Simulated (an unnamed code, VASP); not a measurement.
Si3Ag in VASP and in the unnamed code

Contents of INCAR:

```
SYSTEM = Si3Ag
PREC     = Accurate       ! precision mode
ENCUT    = 600            ! plane-wave cutoff, eV
EDIFF    = 1E-7           ! SCF threshold, eV
ISMEAR   = 0              ! smearing method
SIGMA    = 0.1            ! smearing width, eV
LREAL    = .False.        ! projectors in reciprocal space
LASPH    = .True.         ! aspherical terms in the spheres
NELM     = 60             ! most SCF steps
ALGO     = Fast           ! electronic algorithm
ISIF     = 3              ! what is computed and relaxed
LWAVE    = .False.        ! write WAVECAR
LCHARG   = .False.        ! write CHGCAR
GGA      = PE             ! functional
IBRION   = 2              ! ionic algorithm
NSW      = 100            ! ionic steps
EDIFFG   = -0.01          ! ionic threshold
```

KPOINTS

```
regular mesh
0
Gamma
  8 8 8
  0 0 0
```

POSCAR

```
Si3Ag
1.0
    5.1414632700      0.0000000000      0.0000000000
    0.0000000000      5.1414632700      0.0000000000
    0.0000000000      0.0000000000      5.1414632700
Si Ag
6 2
Direct
    0.2500000000      0.0000000000      0.5000000000
    0.5000000000      0.7500000000      0.0000000000
    0.7500000000      0.0000000000      0.5000000000
    0.5000000000      0.2500000000      0.0000000000
    0.0000000000      0.5000000000      0.7500000000
    0.0000000000      0.5000000000      0.2500000000
    0.0000000000      0.0000000000      0.0000000000
    0.5000000000      0.5000000000      0.5000000000
```

Input for the unnamed code:

```yaml
crystal:
  lattice:
    - [5.14146327, 0.0, 0.0]
    - [0.0, 5.14146327, 0.0]
    - [0.0, 0.0, 5.14146327]
  atoms:
    - { symbol: Si, position: [0.25, 0.0, 0.5] }
    - { symbol: Si, position: [0.5, 0.75, 0.0] }
    - { symbol: Si, position: [0.75, 0.0, 0.5] }
    - { symbol: Si, position: [0.5, 0.25, 0.0] }
    - { symbol: Si, position: [0.0, 0.5, 0.75] }
    - { symbol: Si, position: [0.0, 0.5, 0.25] }
    - { symbol: Ag, position: [0.0, 0.0, 0.0] }
    - { symbol: Ag, position: [0.5, 0.5, 0.5] }
basis:
  ecutwfc: 420
kpoints:
  mp_grid: { grid: [8, 8, 8] }
hamiltonian:
  xc: pbe
scf:
  occupations: { method: gaussian, width: 0.1 }
output:
  forces: true
  stress: true
  eigenvalues: true
relax:
  adjacent_minimum: "off"
  f_tol: 0.01
  max_steps: 80
  cell: { stress_tol: 0.05 }
```

Change from the starting cell: species swapped into the Cr3Os type (Pm-3n, No. 223).

Alike in both runs: task relaxation of cell and atoms; functional PBE; k mesh 8 × 8 × 8; occupations gaussian, width 0.1 eV; no spin polarisation.

|  | VASP | unnamed code |
| --- | --- | --- |
| version | VASP 6.6.1 | unnamed code |
| potentials or method | VASP PAW PBE potentials, release 64 (Si, Ag) | scalar-relativistic, plane waves, PAW |
| plane-wave cutoff (eV) | 600 | 420 |
| valence electrons in the cell | 46 | 62 |

VASP gave:

| Item | Value |
| --- | --- |
| gap on the k mesh at the Fermi level, each at its own relaxed structure (eV) | none |
| relaxed volume (Å³/atom) | 16.74 |
| relaxed length of the cell vector where the two differ most in proportion (Å) | 5.116 |

Which values does the unnamed code return?

gap on the k mesh at the Fermi level, each at its own relaxed structure (eV): none; relaxed volume (Å³/atom): 16.75; relaxed length of the cell vector where the two differ most in proportion (Å): 5.117.

A gap of «none» marks a metal or a gap that the smearing closes. VASP's potentials hold 46 valence electrons a cell and the unnamed code's 62, so a difference there can come from the potentials and not from the codes.

Run times:

|  | VASP | unnamed code |
| --- | --- | --- |
| wall time | not given | 39 s |
| run on | 1 core | 1 thread |
| processor | virtual AMD Turin | Arm Neoverse V2 |
| launch command | `mpirun -np 1 vasp_std > vasp.out` | `dft run input.yaml --threads 1 --pin off --max-ram 2560MiB --backend cpu --events-out ev --progress --plain --runs-dir out` |

Each time is that of a single run on a host shared with other jobs, which can slow it. The unnamed code's time covers its whole relaxation, of 4 steps. The unnamed code was a development build. These times show the scale of the cost.
